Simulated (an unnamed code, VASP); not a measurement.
**One calculation of TiO2, two programs**

INCAR

```
SYSTEM = TiO2
ALGO = Normal
EDIFF = 1E-7
ENCUT = 520
GGA = PE
ISIF = 2
ISMEAR = 0
LASPH = .TRUE.
LCHARG = .FALSE.
LDAU = .TRUE.
LDAUJ = 0 0
LDAUL = 2 -1
LDAUPRINT = 1
LDAUTYPE = 2
LDAUU = 4 0
LMAXMIX = 4
LREAL = .FALSE.
LWAVE = .FALSE.
NBANDS = 33
NELM = 150
PREC = Accurate
SIGMA = 0.05
```

KPOINTS

```
k-points
0
G
  8 8 8
  0 0 0
```

File POSCAR:

```
TiO2
1.0
   -1.9404500000      1.9404500000      5.2811000000
    1.9404500000     -1.9404500000      5.2811000000
    1.9404500000      1.9404500000     -5.2811000000
Ti O
2 4
Direct
    0.0000000000      0.0000000000      0.0000000000
    0.7500000000      0.2500000000      0.5000000000
    0.2052277854      0.2052277854      0.0000000000
    0.9552277854      0.4552277854      0.5000000000
    0.5447722146      0.0447722146      0.5000000000
    0.7947722146      0.7947722146      0.0000000000
```

Input for the unnamed code:

```yaml
crystal:
  lattice:
    - [-1.94045, 1.94045, 5.2811]
    - [1.94045, -1.94045, 5.2811]
    - [1.94045, 1.94045, -5.2811]
  atoms:
    - { symbol: Ti, position: [0.0, 0.0, 0.0] }
    - { symbol: Ti, position: [0.75, 0.25, 0.5] }
    - { symbol: O, position: [0.2052277854, 0.2052277854, 0.0] }
    - { symbol: O, position: [0.9552277854, 0.4552277854, 0.5] }
    - { symbol: O, position: [0.5447722146, 0.0447722146, 0.5] }
    - { symbol: O, position: [0.7947722146, 0.7947722146, 0.0] }
basis:
  ecutwfc: 520.0
kpoints:
  mp_grid: { grid: [8, 8, 8] }
hamiltonian:
  xc: pbe
  pseudopotentials: { kind: paw, paw: { folder: soft_1 } }
  hubbard: { sites: [{ species: Ti, l: d, u_eff: 4.0 }] }
scf:
  occupations: { method: gaussian, width: 0.05 }
output:
  forces: true
  stress: true
  eigenvalues: true
```

Alike in both runs: task single point; functional PBE; k mesh 8 × 8 × 8; occupations gaussian, width 0.05 eV; no spin polarisation; Hubbard terms Ti d U = 4.0 eV.

```csv
,VASP,unnamed code
version,VASP 6.6.1,unnamed code
potentials or method,"VASP PAW PBE potentials, release 64 (Ti_sv, O)","scalar-relativistic, plane waves, PAW"
plane-wave cutoff (eV),520,520
valence electrons in the cell,48,48
```

|  | VASP | unnamed code | unnamed code less VASP |
| --- | --- | --- | --- |
| gap on the k mesh at the Fermi level (eV) | 2.36 | 2.29 | -0.074 |
| least direct gap on the mesh (eV) | 2.67 | 2.60 | -0.072 |
| pressure (GPa) | -14.2 | -17.0 | -2.83 |
| traceless stress, the component that is largest in VASP (GPa) | -5.87 | -4.65 | +1.224 |
| rms of the force components (eV/Å) | 0.312 | 0.340 | +0.0280 |

The programs project onto different local orbitals, so the same U acts differently, and such runs can settle in different states. Atom by atom the forces differ by 0.028 eV/Å (rms over components).

How long it took:

|  | unnamed code | VASP |
| --- | --- | --- |
| wall time | 14 s | not given |
| run on | 2 threads | 1 core |
| processor | Arm Neoverse V1 | Intel Xeon 8259CL |
| launch command | `dft run input.yaml --threads 2 --pin off --max-ram 4096MiB --backend cpu --events-out ev --progress --plain --runs-dir out` | `mpirun -np 1 vasp_std > vasp.out` |

Each run was timed once on a shared host, so it is rough. A time includes anything else that the run computed. The unnamed code was a development build. These times show the scale of the cost.
